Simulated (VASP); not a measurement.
# Cr3O (P6_3/mmc) in VASP: further runs

Runs on Cr3O. Level: PBE. Tasks: single point, relaxation of cell and atoms.

Program: VASP 6.6.1. These are calculated values, not measurements. Logs are shortened: lines on timing, memory, paths and dates and some standing lists are left out, and cuts for length are marked.

### 1 The cell of the first run

The structure is hexagonal, space group P6_3/mmc (No. 194). Conventional cell: a = 5.044 Å, b = 5.044 Å, c = 3.955 Å, α = 90.00°, β = 90.00°, γ = 120.00°. Within 3.2 Å of Cr (site symmetry mm2) lie 8 Cr at 2.40 to 2.64 Å and 4 O at 2.50 to 2.52 Å. Within 3.3 Å of O (site symmetry -6m2) lie 12 Cr at 2.50 to 2.52 Å.

### 2 Single point, PBE

The input, INCAR:

```
PREC     = Accurate       # precision mode
ENCUT    = 520            # plane-wave cutoff, eV
EDIFF    = 1E-7           # SCF threshold, eV
ISMEAR   = 0              # smearing method
SIGMA    = 0.1            # smearing width, eV
LREAL    = False          # projectors in reciprocal space
LASPH    = True           # aspherical terms in the spheres
NELM     = 60             # most SCF steps
ALGO     = Normal         # electronic algorithm
ISIF     = 2              # what is computed and relaxed
LWAVE    = False          # write WAVECAR
LCHARG   = True           # write CHGCAR
GGA      = PE             # functional
LELF     = True           # ELF
LVHAR    = True         
NBANDS   = 52             # bands
```

The input, KPOINTS:

```
regular mesh
0
Gamma
  6 6 4
```

The input, POSCAR:

```
Cr3O
1.0
    5.0436319958      0.0000000000      0.0000000000
   -2.5218159979      4.3679134357      0.0000000000
    0.0000000000      0.0000000000      3.9545329674
Cr O
6 2
Direct
    0.8414700603      0.6829401206      0.2500000000
    0.1585299397      0.8414700603      0.7500000000
    0.3170598794      0.1585299397      0.2500000000
    0.1585299397      0.3170598794      0.7500000000
    0.8414700603      0.1585299397      0.2500000000
    0.6829401206      0.8414700603      0.7500000000
    0.3333333333      0.6666666667      0.2500000000
    0.6666666667      0.3333333333      0.7500000000
```

Potentials or basis: VASP PAW PBE potentials, release 64 (Cr_pv, O).

On the command line:

```console
$ cat potpaw_PBE.64/Cr_pv/POTCAR potpaw_PBE.64/O/POTCAR > POTCAR
$ mpirun -np 1 vasp_std > vasp.out
```

OUTCAR:

```text
PREC = Accurate
   ENCUT = 520
   EDIFF = 1E-7
   ISMEAR = 0
   LREAL = False
   LASPH = True
   NELM = 60
   ISIF = 2
   GGA = PE

 ion  position               nearest neighbor table
   1  0.841  0.683  0.250-   3 2.40   5 2.40   6 2.41   6 2.41   2 2.41   2 2.41   8 2.50   8 2.50
                             7 2.52   7 2.52   5 2.64   3 2.64
   2  0.159  0.841  0.750-   4 2.40   6 2.40   3 2.41   3 2.41   1 2.41   1 2.41   7 2.50   7 2.50
                             8 2.52   8 2.52   4 2.64   6 2.64
   3  0.317  0.159  0.250-   1 2.40   5 2.40   2 2.41   2 2.41   4 2.41   4 2.41   8 2.50   8 2.50
                             7 2.52   7 2.52   1 2.64   5 2.64
   4  0.159  0.317  0.750-   2 2.40   6 2.40   3 2.41   3 2.41   5 2.41   5 2.41   7 2.50   7 2.50
                             8 2.52   8 2.52   2 2.64   6 2.64
   5  0.841  0.159  0.250-   1 2.40   3 2.40   6 2.41   6 2.41   4 2.41   4 2.41   8 2.50   8 2.50
                             7 2.52   7 2.52   1 2.64   3 2.64
   6  0.683  0.841  0.750-   4 2.40   2 2.40   5 2.41   5 2.41   1 2.41   1 2.41   7 2.50   7 2.50
                             8 2.52   8 2.52   4 2.64   2 2.64
   7  0.333  0.667  0.250-   2 2.50   2 2.50   4 2.50   4 2.50   6 2.50   6 2.50   3 2.52   1 2.52
                             5 2.52   5 2.52   3 2.52   1 2.52
   8  0.667  0.333  0.750-   5 2.50   5 2.50   1 2.50   1 2.50   3 2.50   3 2.50   6 2.52   4 2.52
                             2 2.52   2 2.52   6 2.52   4 2.52

  LATTYP: Found a hexagonal cell.
 ALAT       =     5.0436319958
 C/A-ratio  =     0.7840645334

  Lattice vectors:

 A1 = (   5.0436319958,   0.0000000000,   0.0000000000)
 A2 = (  -2.5218159979,   4.3679134357,   0.0000000000)
 A3 = (   0.0000000000,   0.0000000000,   3.9545329674)

Analysis of symmetry for initial positions (statically):
=====================================================================
 Subroutine PRICEL returns:
 Original cell was already a primitive cell.

 Routine SETGRP: Setting up the symmetry group for a
 hexagonal supercell.

 Subroutine GETGRP returns: Found 24 space group operations
 (whereof 12 operations were pure point group operations)
 out of a pool of 24 trial point group operations.

The static configuration has the point symmetry D_3d.
 The point group associated with its full space group is D_6h.

Analysis of symmetry for dynamics (positions and initial velocities):
=====================================================================
 Subroutine PRICEL returns:
 Original cell was already a primitive cell.

 Routine SETGRP: Setting up the symmetry group for a
 hexagonal supercell.

 Subroutine GETGRP returns: Found 24 space group operations
 (whereof 12 operations were pure point group operations)
 out of a pool of 24 trial point group operations.

The dynamic configuration has the point symmetry D_3d.
 The point group associated with its full space group is D_6h.

 Subroutine INISYM returns: Found 24 space group operations
 (whereof 12 operations are pure point group operations),
 and found     1 'primitive' translations

----------------------------------------------------------------------------------------

                                     Primitive cell

  volume of cell :      87.1189

  direct lattice vectors                    reciprocal lattice vectors
     5.043631996  0.000000000  0.000000000     0.198269818  0.114471133  0.000000000
    -2.521815998  4.367913436  0.000000000     0.000000000  0.228942266  0.000000000
     0.000000000  0.000000000  3.954532967     0.000000000  0.000000000  0.252874362

  length of vectors
     5.043631996  5.043631996  3.954532967     0.228942266  0.228942266  0.252874362

  position of ions in fractional coordinates (direct lattice)
     0.841470060  0.682940121  0.250000000
     0.158529940  0.841470060  0.750000000
     0.317059879  0.158529940  0.250000000
     0.158529940  0.317059879  0.750000000
     0.841470060  0.158529940  0.250000000
     0.682940121  0.841470060  0.750000000
     0.333333333  0.666666667  0.250000000
     0.666666667  0.333333333  0.750000000

  ion indices of the primitive-cell ions
   primitive index   ion index
                 1           1
                 2           2
                 3           3
                 4           4
                 5           5
                 6           6
                 7           7
                 8           8

----------------------------------------------------------------------------------------

 KPOINTS: regular mesh

Automatic generation of k-mesh.
 Grid dimensions read from file:
 generate k-points for:    6    6    4

 Generating k-lattice:

  Cartesian coordinates                     Fractional coordinates (reciprocal lattice)
     0.033044970  0.019078522  0.000000000     0.166666667  0.000000000  0.000000000
     0.000000000  0.038157044  0.000000000     0.000000000  0.166666667  0.000000000
[... 44 lines left out ...]
   EDIFFG = 0.1E-05   stopping-criterion for IOM
   NSW    =      0    number of steps for IOM
   IBRION =     -1    ionic relax: 0-MD 1-quasi-New 2-CG
   NFREE  =      0    steps in history (QN), initial steepest desc. (CG)
   ISIF   =      2    stress and relaxation
   ISYM   =      2    0-nonsym 1-usesym 2-fastsym
   POTIM  = 0.5000    time-step for ionic-motion
   TEBEG  =    0.0;   TEEND  =   0.0 temperature during run
   PSTRESS=    0.0 pullay stress
   NELECT =      84.0000    total number of electrons
   NUPDOWN=      -1.0000    fix difference up-down
   EMIN   =  10.00;   EMAX   =-10.00  energy-range for DOS
   EFERMI =   0.00;   METHOD = LEGACY
   ISMEAR =     0;   SIGMA  =   0.10  broadening in eV -4-tet -1-fermi 0-gaus
   EFERMI_NEDOS =   21; number of points for ismear=-14 and -15
   IALGO  =     38    algorithm
   IMIX   =      4    mixing-type and parameters
     AMIX     =   0.40;   BMIX     =  1.00
     AMIX_MAG =   1.60;   BMIX_MAG =  1.00
  volume/ion in A,a.u.               =      10.89        73.49
  Fermi-wavevector in a.u.,A,eV,Ry     =   1.617324  3.056299 35.589265  2.615737
  Thomas-Fermi vector in A             =   2.711767
   LORBIT       =      0    0 simple, 1 ext, 2 COOP (PROOUT), +10 PAW based schemes
   GGA     = PE    functional components
   LHFCALC =     F    Hartree Fock is set to
   AEXX    =    0.0000 exact exchange contribution
   IVDW    =     0    specifies the selected vdW correction
   LEPSILON=     F    determine dielectric tensor
   LRPA    =     F    only Hartree local field effects (RPA)
 non-spin polarized calculation
 Gauss-broadening in eV      SIGMA  =   0.10
  energy-cutoff  :      520.00
  volume of cell :       87.12
 maximum number of plane-waves:      2378
 NGX is ok and might be reduce to    40
   NGX = 19   NGY = 19   NGZ = 15

 number of electron      84.0000026 magnetization

 Free energy of the ion-electron system (eV)
  ---------------------------------------------------
  ext. energy  EPLUGINS =         0.00000000
  ---------------------------------------------------
  free energy    TOTEN  =       -63.76295849 eV

  energy without entropy =      -63.73008932  energy(sigma->0) =      -63.74652390

 E-fermi :  10.1587     XC(G=0): -13.1105

 val. band max:       10.1118278929   @ k =   0.3333  -0.0000   0.2500
 cond. band min:      10.1663861507   @ k =   0.3333   0.1667   0.2500
 fundamental gap:      0.0545582578
 Fermi energy:        10.1586708015

 k-point     1 :       0.0000    0.0000    0.0000
  band No.  band energies     occupation
      1     -33.6572      2.00000
      2     -33.6139      2.00000
      3     -33.4122      2.00000
      4     -33.3341      2.00000
      5     -33.3341      2.00000
      6     -33.2672      2.00000
[... 44 lines left out ...]
     51      11.3225      0.00000
     52      11.3674      0.00000

 k-point     2 :       0.1667    0.0000    0.0000
  band No.  band energies     occupation
      1     -33.6251      2.00000
      2     -33.6075      2.00000
      3     -33.3840      2.00000
      4     -33.3298      2.00000
      5     -33.3167      2.00000
      6     -33.2741      2.00000
[... 1037 lines left out ...]
 k-point    21 :       0.3333    0.3333    0.5000
  band No.  band energies     occupation
      1     -33.4686      2.00000
      2     -33.4686      2.00000
      3     -33.4672      2.00000
      4     -33.4672      2.00000
      5     -33.4423      2.00000
      6     -33.4423      2.00000
[... 44 lines left out ...]
     51      10.9421      0.00000
     52      10.9421      0.00000

------------------------ aborting loop because EDIFF is reached ----------------------------------------

  FORCE on cell =-STRESS in cart. coord.  units (eV):
  Direction    XX          YY          ZZ          XY          YZ          ZX
  --------------------------------------------------------------------------------------
  -------------------------------------------------------------------------------------
  Total       -0.2150985     -0.2150985     -0.2913432      0.0000000     -0.0000000      0.0000000
  in kB       -3.9558085     -3.9558085     -5.3580018      0.0000000     -0.0000000      0.0000000
  external PRESSURE =      -4.4232062 kB  Pullay stress =       0.0000000 kB

 VOLUME and BASIS-vectors are now :
 -----------------------------------------------------------------------------
  energy-cutoff  :      520.00
  volume of cell :       87.12
      direct lattice vectors                 reciprocal lattice vectors
     5.043631996  0.000000000  0.000000000     0.198269818  0.114471133  0.000000000
    -2.521815998  4.367913436  0.000000000     0.000000000  0.228942266  0.000000000
     0.000000000  0.000000000  3.954532967     0.000000000  0.000000000  0.252874362

 POSITION                                       TOTAL-FORCE (eV/Angst)
 -----------------------------------------------------------------------------------
      2.52182      2.98302      0.98863         0.000000     -0.030905     -0.000000
     -1.32247      3.67547      2.96590         0.026764     -0.015452      0.000000
      1.19935      0.69245      0.98863         0.026764      0.015452      0.000000
      0.00000      1.38489      2.96590        -0.000000      0.030905      0.000000
      3.84428      0.69245      0.98863        -0.026764      0.015452     -0.000000
      1.32247      3.67547      2.96590        -0.026764     -0.015452     -0.000000
     -0.00000      2.91194      0.98863         0.000000      0.000000      0.000000
      2.52182      1.45597      2.96590         0.000000     -0.000000      0.000000
 -----------------------------------------------------------------------------------
    total drift:                               -0.000000      0.000000     -0.000000

  FREE ENERGIE OF THE ION-ELECTRON SYSTEM (eV)
  ---------------------------------------------------
  free  energy   TOTEN  =       -63.7629584883 eV

  energy  without entropy=      -63.7300893192  energy(sigma->0) =      -63.74652390
```

Wall time 2.3 min (1 thread of Oxide Virtual Turin-like, shared host); peak memory 0.21 GiB.

What came out:

| Quantity | Value |
| --- | --- |
| Free energy | -63.7630 eV |
| Pressure | -0.4 GPa |
| Largest force | 0.031 eV/Å |
| Band gap on the k mesh | zero (band 42 reaches 10.48 eV, above the bottom of band 43 at 9.71 eV) |

Forces in eV/Å, atoms in the order of the input:
```
Cr   0.000 -0.031  0.000
Cr   0.027 -0.015  0.000
Cr   0.027  0.015  0.000
Cr   0.000  0.031  0.000
Cr  -0.027  0.015  0.000
Cr  -0.027 -0.015  0.000
O    0.000  0.000  0.000
O    0.000  0.000  0.000
```

Caveat: the k points lie up to 0.40 Å⁻¹ apart; the run has no spin polarisation. With open d or f shells a metallic result of PBE can be an artefact of self-interaction; +U or a hybrid may open a gap.

### 3 Relaxation of cell and atoms, PBE

This run uses another cell than the first one, of 11.82 Å³/atom, 1.086 times its volume.

The input, INCAR:

```
PREC     = Accurate       # precision mode
ENCUT    = 600            # plane-wave cutoff, eV
EDIFF    = 1E-6           # SCF threshold, eV
ISMEAR   = 0              # smearing method
SIGMA    = 0.1            # smearing width, eV
LREAL    = False          # projectors in reciprocal space
LASPH    = True           # aspherical terms in the spheres
NELM     = 60             # most SCF steps
ALGO     = Normal         # electronic algorithm
ISIF     = 3              # what is computed and relaxed
LWAVE    = False          # write WAVECAR
LCHARG   = False          # write CHGCAR
GGA      = PE             # functional
IBRION   = 2              # ionic algorithm
NSW      = 90             # ionic steps
EDIFFG   = -0.04          # ionic threshold
```

The input, KPOINTS:

```
Automatic mesh
0
Gamma
  6 6 4
```

The input, POSCAR:

```
Cr3O
1.0
    5.1435464707      0.0000000000      0.0000000000
   -2.5717732353      4.4544419091      0.0000000000
    0.0000000000      0.0000000000      4.1284896524
Cr O
6 2
Direct
    0.8330000000      0.6660000000      0.2500000000
    0.1670000000      0.8330000000      0.7500000000
    0.3340000000      0.1670000000      0.2500000000
    0.1670000000      0.3340000000      0.7500000000
    0.8330000000      0.1670000000      0.2500000000
    0.6660000000      0.8330000000      0.7500000000
    0.3333333333      0.6666666667      0.2500000000
    0.6666666667      0.3333333333      0.7500000000
```

Potentials or basis: VASP PAW PBE potentials, release 64 (Cr_pv, O).

On the command line:

```console
$ cat potpaw_PBE.64/Cr_pv/POTCAR potpaw_PBE.64/O/POTCAR > POTCAR
$ mpirun -np 1 vasp_std > vasp.out
```

It took 16 min on 1 thread of Oxide Virtual Turin-like, shared host; peak memory 0.26 GiB.

The run converged. Its results:

```yaml
Free_energy: -63.7751 eV
Relaxed_volume: 10.85 Å³/atom
Relaxed_cell: a = 5.026 Å, b = 5.026 Å, c = 3.968 Å, α = 90.00°, β = 90.00°, γ = 120.00°
Space_group_after_relaxing_to_0.05_Å: P6_3/mmc (No. 194)
Energy_gained_by_relaxing: 102.2 meV/atom
Ionic_steps: 9
Pressure_after_relaxing: -0.1 GPa
Band_gap_on_the_k_mesh: zero (band 42 reaches 10.55 eV, above the bottom of band 43 at 9.76 eV)
```

Forces in eV/Å, atoms in the order of the input:
```
Cr   0.000  0.003  0.000
Cr  -0.002  0.001  0.000
Cr  -0.002 -0.001  0.000
Cr   0.000 -0.003  0.000
Cr   0.002 -0.001  0.000
Cr   0.002  0.001  0.000
O    0.000  0.000  0.000
O    0.000  0.000  0.000
```

Stress tensor (GPa, compression positive):
```
 0.14  0.00  0.00
 0.00  0.14  0.00
 0.00  0.00 -0.58
```

The path:
| step | energy change (eV) | largest force (eV/Å) | pressure (GPa) | volume (Å³) |
| --- | --- | --- | --- | --- |
| 1 | 0.0000 | 1.2234 | -17.60 | 94.59 |
| 2 | -0.1603 | 0.4507 | 26.70 | 77.90 |
| 3 | -0.7229 | 0.6622 | 1.76 | 85.02 |
| 4 | -0.7232 | 0.6423 | 2.26 | 84.84 |
| 5 | -0.8062 | 0.0800 | 2.08 | 85.66 |
| 6 | -0.8097 | 0.0688 | 2.11 | 85.86 |
| 7 | -0.8108 | 0.0785 | -2.10 | 87.62 |
| 8 | -0.8162 | 0.0099 | -0.13 | 86.78 |
| 9 | -0.8172 | 0.0026 | -0.10 | 86.79 |

Final structure:
```xyz
8
Lattice="5.0259 0.0000 0.0000 -2.5129 4.3525 0.0000 0.0000 0.0000 3.9677" Properties=species:S:1:pos:R:3 pbc="T T T"
Cr    2.5129    2.9697    0.9919
Cr   -1.3154    3.6611    2.9758
Cr    1.1976    0.6914    0.9919
Cr    0.0000    1.3828    2.9758
Cr    3.8283    0.6914    0.9919
Cr    1.3154    3.6611    2.9758
O     0.0000    2.9017    0.9919
O     2.5129    1.4508    2.9758
```

Levels at points of the mesh, in eV from the Fermi level:
| k point | band 39 | band 40 | band 41 | band 42 | band 43 | band 44 | band 45 | band 46 |
| --- | --- | --- | --- | --- | --- | --- | --- | --- |
| (0.00, 0.00, 0.00) | -1.06 | -1.06 | -0.63 | -0.13 | -0.13 | 0.73 | 0.73 | 0.84 |
| (0.50, 0.00, 0.00) | -1.10 | -0.98 | -0.88 | -0.63 | -0.19 | 0.31 | 0.43 | 0.45 |
| (0.00, 0.00, 0.50) | -1.35 | -1.35 | 0.21 | 0.21 | 0.21 | 0.21 | 0.28 | 0.28 |
| (0.50, 0.00, 0.50) | -0.66 | -0.66 | -0.22 | -0.22 | 0.27 | 0.27 | 0.33 | 0.33 |

Caveat: the k points lie up to 0.40 Å⁻¹ apart in the final cell; the run has no spin polarisation.

### 4 Single point, PBE

The input, INCAR:

```
SYSTEM = Cr3O
PREC     = Accurate       ! precision mode
ENCUT    = 520            ! plane-wave cutoff, eV
EDIFF    = 1E-7           ! SCF threshold, eV
ISMEAR   = 0              ! smearing method
SIGMA    = 0.1            ! smearing width, eV
LREAL    = .False.        ! projectors in reciprocal space
LASPH    = .True.         ! aspherical terms in the spheres
NELM     = 80             ! most SCF steps
ALGO     = Normal         ! electronic algorithm
ISIF     = 2              ! what is computed and relaxed
LWAVE    = .False.        ! write WAVECAR
LCHARG   = .False.        ! write CHGCAR
GGA      = PE             ! functional
NBANDS   = 52             ! bands
```

The input, KPOINTS:

```
Automatic mesh
0
Gamma
  12 12 10
  0 0 0
```

The input, POSCAR:

```
Cr3O
1.0
    5.0532927422      0.0000000000      0.0000000000
   -2.5266463711      4.3762798875      0.0000000000
    0.0000000000      0.0000000000      3.9350070533
Cr O
6 2
Direct
    0.8414249359      0.6828498718      0.2500000000
    0.1585750641      0.8414249359      0.7500000000
    0.3171501282      0.1585750641      0.2500000000
    0.1585750641      0.3171501282      0.7500000000
    0.8414249359      0.1585750641      0.2500000000
    0.6828498718      0.8414249359      0.7500000000
    0.3333333333      0.6666666667      0.2500000000
    0.6666666667      0.3333333333      0.7500000000
```

On the command line:

```console
$ cat potpaw_PBE.64/Cr_pv/POTCAR potpaw_PBE.64/O/POTCAR > POTCAR
$ mpirun -np 1 vasp_std > vasp.out
```

Wall time 9.9 min (1 thread of Oxide Virtual Turin-like, shared host); peak memory 0.43 GiB.

The run converged. Its results:

```yaml
Free_energy: -63.7896 eV
Pressure: -0.2 GPa
Largest_force: 0.025 eV/Å
Band_gap_on_the_k_mesh: zero (band 42 reaches 10.52 eV, above the bottom of band 43 at 9.73 eV)
```

Forces on the atoms (eV/Å):
```
Cr   0.000 -0.025  0.000
Cr   0.021 -0.012  0.000
Cr   0.021  0.012  0.000
Cr   0.000  0.025  0.000
Cr  -0.021  0.012  0.000
Cr  -0.021 -0.012  0.000
O    0.000  0.000  0.000
O    0.000  0.000  0.000
```

Levels at points of the mesh, in eV from the Fermi level:
```
           k point  band 40  band 41  band 42  band 43  band 44  band 45
(0.00, 0.00, 0.00)    -1.09    -0.64    -0.17    -0.17     0.70     0.70
(0.50, 0.00, 0.00)    -0.97    -0.91    -0.64    -0.22     0.27     0.44
(0.00, 0.00, 0.50)    -1.40     0.14     0.14     0.14     0.14     0.22
(0.50, 0.00, 0.50)    -0.70    -0.28    -0.28     0.28     0.28     0.29
```

Caveat: the run has no spin polarisation. With open d or f shells a metallic result of PBE can be an artefact of self-interaction; +U or a hybrid may open a gap.

### 5 The runs side by side

| task | cell | k mesh | cutoff (eV) | gap on the mesh (eV) | pressure (GPa) | largest force (eV/Å) |
| --- | --- | --- | --- | --- | --- | --- |
| single point | a = 5.044, b = 5.044, c = 3.955 Å, angles 90.0, 90.0, 120.0°, 8 atoms | 6 × 6 × 4 | 520 | none | -0.4 | 0.03 |
| relaxation of cell and atoms | relaxed from a = 5.144, b = 5.144, c = 4.128 Å, angles 90.0, 90.0, 120.0°, 8 atoms | 6 × 6 × 4 | 600 | none | -0.1 | - |
| single point | a = 5.053, b = 5.053, c = 3.935 Å, angles 90.0, 90.0, 120.0°, 8 atoms | 12 × 12 × 10 | 520 | none | -0.2 | 0.02 |

Alike in all rows: level PBE; potentials or basis VASP PAW PBE potentials, release 64 (Cr_pv, O); no spin polarisation; smearing gaussian 0.1 eV.

Caveats: some runs use coarse meshes; the run has no spin polarisation.

Absolute energies hang on the potentials; compare differences alone.
